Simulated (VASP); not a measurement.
Wanted: the native input for a VASP 6.6.1 run.

| Item | Value |
| --- | --- |
| Task | single point |
| Functional | PBEsol |
| Potentials or basis | VASP PAW PBE potentials, release 64 (Se, Li_sv) |
| Cutoff | 750 eV |
| k mesh | 8 × 8 × 8 |
| Occupations | fermi-dirac, width 0.05 eV |
| Spin | no spin polarisation |
| Dipole correction | no |
| Further INCAR settings | ALGO = Normal; EDIFF = 1e-06; NBANDS = 13 |

The structure of Li2Se lies in POSCAR:

```
Li2Se
1.0
    0.0000000000      3.0420111100      3.0420111100
    3.0420111100      0.0000000000      3.0420111100
    3.0420111100      3.0420111100      0.0000000000
Se Li
1 2
Direct
    0.0000000000      0.0000000000      0.0000000000
    0.7500000000      0.7500000000      0.7500000000
    0.2500000000      0.2500000000      0.2500000000
```

The input as run:

INCAR

```
SYSTEM = Li2Se
ALGO = Normal
EDIFF = 1E-6
ENCUT = 750
GGA = PS
GGA_COMPAT = .False.
ISIF = 2
ISMEAR = -1
LASPH = .True.
LCHARG = .False.
LREAL = .False.
LWAVE = .False.
NBANDS = 13
NELM = 120
PREC = Accurate
SIGMA = 0.05
```

KPOINTS

```
k-points
0
Gamma
  8 8 8
  0 0 0
```

Potentials or basis: VASP PAW PBE potentials, release 64 (Se, Li_sv).

The run is started by

```console
$ cat potpaw_PBE.64/Se/POTCAR potpaw_PBE.64/Li_sv/POTCAR > POTCAR
$ mpirun -np 1 vasp_std > vasp.out
```

It gave:

```json
{
 "Pressure": "-2.1 GPa",
 "Band gap on the k mesh": "2.86 eV, indirect (least direct gap 3.08 eV)"
}
```

Caveat: the PAW data sets were made with another functional, which shifts forces and pressure a little.

It took 22 s on 1 thread of Intel(R) Xeon(R) 6975P-C (Granite Rapids), with other jobs on the host, peak memory 0.24 GiB.
